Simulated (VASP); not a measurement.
# V (P6_3/mmc) in VASP: notebook, part 2 of 2

VASP 6.6.1. Earlier steps stand in the parts before.

### Step 3. Single point, PBEsol-based global hybrid with 25 % exact exchange, collinear spin, ferromagnetic start

This run uses another cell than the first one, of 12.99 Å³/atom.

POSCAR reads:

```
V
1.0
    2.5489289632      0.0000000000      0.0000000000
   -1.2744644816      2.2074372346      0.0000000000
    0.0000000000      0.0000000000      4.6169274465
V
2
Direct
    0.3333333333      0.6666666667      0.2500000000
    0.6666666667      0.3333333333      0.7500000000
```

INCAR.step1 reads:

```
PREC = Accurate
ENCUT = 520
EDIFF = 1E-5
ISMEAR = -1
SIGMA = 0.05
LREAL = F
LASPH = T
NELM = 150
ALGO = Normal
ISIF = 2
LWAVE = T
LCHARG = F
ISPIN = 2
MAGMOM = 2 2
LORBIT = 11
LMAXMIX = 4
GGA = PE
NBANDS = 24
```

INCAR.step2 reads:

```
PREC = Accurate
ENCUT = 520
EDIFF = 1E-6
ISMEAR = -1
SIGMA = 0.05
LREAL = F
LASPH = T
NELM = 150
ALGO = Normal
ISIF = 2
LWAVE = F
LCHARG = F
ISPIN = 2
MAGMOM = 2 2
LORBIT = 11
LMAXMIX = 4
GGA = PS
LHFCALC = T
AEXX = 0.25
PRECFOCK = Normal
ISTART = 1
NBANDS = 24
```

KPOINTS reads:

```
regular mesh
0
Gamma
  6 6 3
```

Potentials or basis: VASP PAW PBE potentials, release 64 (V_sv).

Command:

```
$ cat potpaw_PBE.64/V_sv/POTCAR > POTCAR
$ cp INCAR.step1 INCAR
$ mpirun -np 1 vasp_std > vasp.out
$ cp INCAR.step2 INCAR
$ mpirun -np 1 vasp_std > vasp.out
```

OUTCAR:

```text
PREC = Accurate
   ENCUT = 520
   EDIFF = 1E-6
   ISMEAR = -1
   LREAL = F
   LASPH = T
   NELM = 150
   ISIF = 2
   ISPIN = 2
   LORBIT = 11
   GGA = PS
   LHFCALC = T
   AEXX = 0.25
   PRECFOCK = Normal
   ISTART = 1

 ion  position               nearest neighbor table
   1  0.333  0.667  0.250-   2 2.74   2 2.74   2 2.74   2 2.74   2 2.74   2 2.74
   2  0.667  0.333  0.750-   1 2.74   1 2.74   1 2.74   1 2.74   1 2.74   1 2.74

  LATTYP: Found a hexagonal cell.
 ALAT       =     2.5489289632
 C/A-ratio  =     1.8113205637

  Lattice vectors:

 A1 = (   2.5489289632,   0.0000000000,   0.0000000000)
 A2 = (  -1.2744644816,   2.2074372346,   0.0000000000)
 A3 = (   0.0000000000,   0.0000000000,   4.6169274465)

Analysis of symmetry for initial positions (statically):
=====================================================================
 Subroutine PRICEL returns:
 Original cell was already a primitive cell.

 Routine SETGRP: Setting up the symmetry group for a
 hexagonal supercell.

 Subroutine GETGRP returns: Found 24 space group operations
 (whereof 12 operations were pure point group operations)
 out of a pool of 24 trial point group operations.

The static configuration has the point symmetry D_3d.
 The point group associated with its full space group is D_6h.

Analysis of symmetry for dynamics (positions and initial velocities):
=====================================================================
 Subroutine PRICEL returns:
 Original cell was already a primitive cell.

 Routine SETGRP: Setting up the symmetry group for a
 hexagonal supercell.

 Subroutine GETGRP returns: Found 24 space group operations
 (whereof 12 operations were pure point group operations)
 out of a pool of 24 trial point group operations.

The dynamic configuration has the point symmetry D_3d.
 The point group associated with its full space group is D_6h.

Analysis of structural, dynamic, and magnetic symmetry:
[... 149 lines left out ...]
 Free energy of the ion-electron system (eV)
  ---------------------------------------------------
  ext. energy  EPLUGINS =         0.00000000
  ---------------------------------------------------
  free energy    TOTEN  =       -24.37374149 eV

  energy without entropy =      -24.36978915  energy(sigma->0) =      -24.37176532

 E-fermi :  10.3497     XC(G=0): -10.3976

 val. band max:       10.3493281091   @ k =   0.3333  -0.0000   0.3333
 cond. band min:      10.7947751929   @ k =   0.3333  -0.0000   0.3333
 fundamental gap:      0.4454470838
 Fermi energy:        10.3497203761

 spin component 1

 k-point     1 :       0.0000    0.0000    0.0000
  band No.  band energies     occupation
      1     -58.9835      1.00000
      2     -58.8277      1.00000
      3     -31.6107      1.00000
      4     -30.7058      1.00000
      5     -30.5696      1.00000
      6     -30.5696      1.00000
[... 367 lines left out ...]
     23      24.3124      0.00000
     24      24.3124      0.00000
 Fermi energy:        10.3497203761

 spin component 2

 k-point     1 :       0.0000    0.0000    0.0000
  band No.  band energies     occupation
      1     -58.9606      1.00000
      2     -58.8051      1.00000
      3     -31.5675      1.00000
      4     -30.6622      1.00000
      5     -30.5534      1.00000
      6     -30.5534      1.00000
[... 367 lines left out ...]
     23      24.3338      0.00000
     24      24.3338      0.00000

------------------------ aborting loop because EDIFF is reached ----------------------------------------

  FORCE on cell =-STRESS in cart. coord.  units (eV):
  Direction    XX          YY          ZZ          XY          YZ          ZX
  --------------------------------------------------------------------------------------
  -------------------------------------------------------------------------------------
  Total       -0.2348575     -0.2348575      0.3564047      0.0000000      0.0000000      0.0000000
  in kB      -14.4849112    -14.4849112     21.9813740      0.0000000      0.0000000      0.0000000
  external PRESSURE =      -2.3294828 kB  Pullay stress =       0.0000000 kB

 VOLUME and BASIS-vectors are now :
 -----------------------------------------------------------------------------
  energy-cutoff  :      520.00
  volume of cell :       25.98
      direct lattice vectors                 reciprocal lattice vectors
     2.548928963  0.000000000  0.000000000     0.392321643  0.226507006  0.000000000
    -1.274464482  2.207437235  0.000000000     0.000000000  0.453014013  0.000000000
     0.000000000  0.000000000  4.616927447     0.000000000  0.000000000  0.216594264

 POSITION                                       TOTAL-FORCE (eV/Angst)
 -----------------------------------------------------------------------------------
     -0.00000      1.47162      1.15423        -0.000000     -0.000000      0.000000
      1.27446      0.73581      3.46270         0.000000      0.000000     -0.000000
 -----------------------------------------------------------------------------------
    total drift:                                0.000000      0.000000      0.000000

  FREE ENERGIE OF THE ION-ELECTRON SYSTEM (eV)
  ---------------------------------------------------
  free  energy   TOTEN  =       -24.3737414852 eV

  energy  without entropy=      -24.3697891463  energy(sigma->0) =      -24.37176532

 total charge

# of ion       s       p       d       tot
------------------------------------------
    1        2.365   6.252   3.087  11.704
    2        2.365   6.252   3.087  11.704
--------------------------------------------------
tot          4.731  12.504   6.173  23.408

 magnetization (x)

# of ion       s       p       d       tot
------------------------------------------
    1        0.001   0.004   0.017   0.022
    2        0.001   0.004   0.017   0.022
--------------------------------------------------
tot          0.001   0.008   0.034   0.044
```

Wall time 52 min (1 thread of Intel Xeon Platinum 8488C (Sapphire Rapids), shared host); peak memory 0.16 GiB.

Results:

- Free energy: -24.3737 eV
- Pressure: -0.2 GPa
- Net moment: 0.06 μB per cell
- Site moments: V +0.02 μB
- Valence electrons inside the program's atomic spheres: V 11.70

Stress tensor (GPa, compression positive):
```
-1.45  0.00  0.00
 0.00 -1.45  0.00
 0.00  0.00  2.20
```

Levels at points of the mesh, in eV from the Fermi level:
Spin up:
```
           k point  band 10  band 11  band 12  band 13  band 14  band 15  band 16  band 17
(0.00, 0.00, 0.00)    -5.00    -1.53    -0.99     0.97     0.97     1.53     1.53     3.41
(0.50, 0.00, 0.00)    -4.13    -3.82    -0.85    -0.58     0.67     1.79     4.76     5.07
```
Spin down:
```
           k point  band 11  band 12  band 13  band 14  band 15  band 16
(0.00, 0.00, 0.00)    -1.40    -0.97     0.99     0.99     1.54     1.54
(0.50, 0.00, 0.00)    -3.81    -0.79    -0.57     0.79     1.79     4.76
```

Caveat: the k points lie up to 0.47 Å⁻¹ apart; the moments typed at the start vanished in this run; the PAW data sets were made with another functional, which shifts forces and pressure a little.

### Step 4. Single point, r2SCAN, collinear spin, ferromagnetic start

This run uses another cell than the first one, of 13.32 Å³/atom.

POSCAR reads:

```
V
1.0
    2.5690966245      0.0000000000      0.0000000000
   -1.2845483122      2.2249029415      0.0000000000
    0.0000000000      0.0000000000      4.6594993097
V
2
Direct
    0.3333333333      0.6666666667      0.2500000000
    0.6666666667      0.3333333333      0.7500000000
```

INCAR.step1 reads:

```
ALGO = Normal
EDIFF = 1E-4
ENCUT = 520
GGA = PE
ISMEAR = -1
ISPIN = 2
LASPH = T
LCHARG = F
LMAXMIX = 4
LREAL = F
LWAVE = T
MAGMOM = 2 2
NBANDS = 24
NELM = 150
PREC = Accurate
SIGMA = 0.05
```

INCAR.step2 reads:

```
ALGO = Normal
EDIFF = 1E-6
ENCUT = 520
ISIF = 2
ISMEAR = -1
ISPIN = 2
ISTART = 1
LASPH = T
LCHARG = T
LELF = T
LMAXMIX = 4
LMIXTAU = T
LORBIT = 11
LREAL = F
LVHAR = T
LWAVE = F
MAGMOM = 2 2
METAGGA = R2SCAN
NBANDS = 24
NELM = 150
PREC = Accurate
SIGMA = 0.05
```

KPOINTS reads:

```
k-points
0
Gamma
  12 12 6
```

Potentials or basis: VASP PAW PBE potentials, release 64 (V_sv).

Command:

```
$ cat potpaw_PBE.64/V_sv/POTCAR > POTCAR
$ cp INCAR.step1 INCAR
$ mpirun -np 1 vasp_std > vasp.out
$ cp INCAR.step2 INCAR
$ mpirun -np 1 vasp_std > vasp.out
```

OUTCAR:

```text
EDIFF = 1E-6
   ENCUT = 520
   ISIF = 2
   ISMEAR = -1
   ISPIN = 2
   ISTART = 1
   LASPH = T
   LORBIT = 11
   LREAL = F
   METAGGA = R2SCAN
   NELM = 150
   PREC = Accurate

 ion  position               nearest neighbor table
   1  0.333  0.667  0.250-   2 2.76   2 2.76   2 2.76   2 2.76   2 2.76   2 2.76
   2  0.667  0.333  0.750-   1 2.76   1 2.76   1 2.76   1 2.76   1 2.76   1 2.76

  LATTYP: Found a hexagonal cell.
 ALAT       =     2.5690966245
 C/A-ratio  =     1.8136722711

  Lattice vectors:

 A1 = (   2.5690966245,   0.0000000000,   0.0000000000)
 A2 = (  -1.2845483122,   2.2249029415,   0.0000000000)
 A3 = (   0.0000000000,   0.0000000000,   4.6594993097)

Analysis of symmetry for initial positions (statically):
=====================================================================
 Subroutine PRICEL returns:
 Original cell was already a primitive cell.

 Routine SETGRP: Setting up the symmetry group for a
 hexagonal supercell.

[... 848 lines left out ...]
      3     -29.4041      1.00000
      4     -28.6443      1.00000
      5     -28.5156      1.00000
      6     -28.5156      1.00000
[... 637 lines left out ...]
     23      26.1100      0.00000
     24      28.6333      0.00000

 [... further k-points ...]

------------------------ aborting loop because EDIFF is reached ----------------------------------------

  FORCE on cell =-STRESS in cart. coord.  units (eV):
  Direction    XX          YY          ZZ          XY          YZ          ZX
  --------------------------------------------------------------------------------------
  -------------------------------------------------------------------------------------
  Total        0.9152117      0.9152117      0.6798838      0.0000000      0.0000000      0.0000000
  in kB       55.0555860     55.0555860     40.8991708      0.0000000      0.0000000      0.0000000
  external PRESSURE =      50.3367809 kB  Pullay stress =       0.0000000 kB

 VOLUME and BASIS-vectors are now :
 -----------------------------------------------------------------------------
  energy-cutoff  :      520.00
  volume of cell :       26.63
      direct lattice vectors                 reciprocal lattice vectors
     2.569096625  0.000000000  0.000000000     0.389241880  0.224728904  0.000000000
    -1.284548312  2.224902941  0.000000000     0.000000000  0.449457808  0.000000000
     0.000000000  0.000000000  4.659499310     0.000000000  0.000000000  0.214615334

 POSITION                                       TOTAL-FORCE (eV/Angst)
 -----------------------------------------------------------------------------------
     -0.00000      1.48327      1.16487        -0.000000      0.000000      0.000000
      1.28455      0.74163      3.49462         0.000000     -0.000000      0.000000
 -----------------------------------------------------------------------------------
    total drift:                               -0.000000      0.000000     -0.000000

  FREE ENERGIE OF THE ION-ELECTRON SYSTEM (eV)
  ---------------------------------------------------
  free  energy   TOTEN  =       -27.7267742541 eV

  energy  without entropy=      -27.7023133459  energy(sigma->0) =      -27.71454380

 total charge

# of ion       s       p       d       tot
------------------------------------------
    1        2.352   6.234   3.087  11.673
    2        2.352   6.234   3.087  11.673
--------------------------------------------------
tot          4.704  12.468   6.173  23.345

 magnetization (x)

# of ion       s       p       d       tot
------------------------------------------
    1       -0.000  -0.000  -0.000  -0.000
    2       -0.000  -0.000  -0.000  -0.000
--------------------------------------------------
tot         -0.000  -0.000  -0.000  -0.000
```

OUTCAR.step1:

```text
EDIFF = 1E-4
   ENCUT = 520
   GGA = PE
   ISMEAR = -1
   ISPIN = 2
   LASPH = T
[... 1542 lines left out ...]
 -----------------------------------------------------------------------------------
     -0.00000      1.48327      1.16487         0.000000      0.000000      0.000000
      1.28455      0.74163      3.49462        -0.000000      0.000000      0.000000
 -----------------------------------------------------------------------------------
    total drift:                               -0.000000      0.000000     -0.000000

  FREE ENERGIE OF THE ION-ELECTRON SYSTEM (eV)
  ---------------------------------------------------
  free  energy   TOTEN  =       -17.4732782680 eV

  energy  without entropy=      -17.4497373071  energy(sigma->0) =      -17.46150779
```

OSZICAR.step1:

```text
N       E                     dE             d eps       ncg     rms          rms(c)
DAV:   1     0.315470206557E+03    0.31547E+03   -0.15719E+04  7352   0.129E+03
DAV:   2    -0.104405457814E+02   -0.32591E+03   -0.31624E+03  7464   0.422E+02
DAV:   3    -0.188495183460E+02   -0.84090E+01   -0.83800E+01  8456   0.806E+01
DAV:   4    -0.189051804325E+02   -0.55662E-01   -0.55660E-01  8112   0.692E+00
DAV:   5    -0.189059726575E+02   -0.79222E-03   -0.79222E-03  8488   0.755E-01    0.274E+01
DAV:   6    -0.172196343609E+02    0.16863E+01   -0.57619E+00  8032   0.258E+01    0.497E+00
DAV:   7    -0.174178808740E+02   -0.19825E+00   -0.36844E-01  8112   0.574E+00    0.479E+00
DAV:   8    -0.174502637536E+02   -0.32383E-01   -0.14863E-02  7792   0.117E+00    0.175E+00
DAV:   9    -0.174678436959E+02   -0.17580E-01   -0.71525E-03  8056   0.671E-01    0.728E-01
DAV:  10    -0.174729914538E+02   -0.51478E-02   -0.70571E-03  8120   0.575E-01    0.930E-02
DAV:  11    -0.174732490482E+02   -0.25759E-03   -0.21869E-04  6504   0.148E-01    0.479E-02
DAV:  12    -0.174732782680E+02   -0.29220E-04   -0.26804E-05  3816   0.496E-02
   1 F= -.17473278E+02 E0= -.17461508E+02  d E =-.235410E-01  mag=     0.0030
```

Wall time 4.7 min (1 thread of Intel Xeon Platinum 8259CL at 2.50GHz (Skylake/Cascade Lake), shared host); peak memory 0.2 GiB.

What came out:

| Item | Value |
| --- | --- |
| Free energy | -27.7268 eV |
| Pressure | 5.0 GPa |
| Band gap on the k mesh | zero (filled and empty bands overlap) |
| Net moment | 0.00 μB per cell |
| Valence electrons inside the program's atomic spheres | V 11.67 |

Levels at points of the mesh, in eV from the Fermi level:
Spin up:
```csv
k point,band 11,band 12,band 13,band 14,band 15,band 16
"(0.00, 0.00, 0.00)",-0.70,-0.43,0.39,0.39,0.74,0.74
"(0.50, 0.00, 0.00)",-2.97,-0.33,-0.31,0.29,0.81,3.38
"(0.00, 0.00, 0.50)",-1.21,-1.21,0.44,0.44,0.44,0.44
"(0.50, 0.00, 0.50)",-2.00,-2.00,1.68,1.68,1.94,1.94
```
Spin down:
```tsv
k point	band 11	band 12	band 13	band 14	band 15	band 16
(0.00, 0.00, 0.00)	-0.70	-0.43	0.39	0.39	0.74	0.74
(0.50, 0.00, 0.00)	-2.97	-0.33	-0.31	0.29	0.81	3.38
(0.00, 0.00, 0.50)	-1.21	-1.21	0.44	0.44	0.44	0.44
(0.50, 0.00, 0.50)	-2.00	-2.00	1.68	1.68	1.94	1.94
```

Caveat: the cell stands under pressure; the moments typed at the start vanished in this run; the PAW data sets were made with another functional, which shifts forces and pressure a little.

### Step 5. The runs side by side

| level | cell | k mesh | cutoff (eV) | grid for exact exchange (PRECFOCK) | share of exact exchange | screening parameter | gap on the mesh (eV) | pressure (GPa) | moment (μB) |
| --- | --- | --- | --- | --- | --- | --- | --- | --- | --- |
| HSE06 | a = 2.591, b = 2.591, c = 4.632 Å, angles 90.0, 90.0, 120.0°, 2 atoms | 6 × 6 × 3 | 400 | Normal | 0.25 | 0.2079 1/Å | none | -1.3 | 0.00 |
| PBEsol-based global hybrid with 25 % exact exchange | a = 2.549, b = 2.549, c = 4.617 Å, angles 90.0, 90.0, 120.0°, 2 atoms | 6 × 6 × 3 | 520 | Normal | 0.25 | - | none | -0.2 | 0.06 |
| r2SCAN | a = 2.569, b = 2.569, c = 4.659 Å, angles 90.0, 90.0, 120.0°, 2 atoms | 12 × 12 × 6 | 520 | - | - | - | none | 5.0 | 0.00 |

Alike in all rows: task single point; potentials or basis VASP PAW PBE potentials, release 64 (V_sv); spin collinear, ferromagnetic start; smearing fermi-dirac 0.05 eV.

Caveats: some runs use coarse meshes; the moments typed at the start vanished in this run; the PAW data sets were made with another functional, which shifts forces and pressure a little; the cell stands under pressure (at least some runs).

Total energies depend on the potentials used, so only differences within one code and one set of settings carry meaning.

The gap in the log of VASP goes by the Fermi energy; the results here count the filled bands.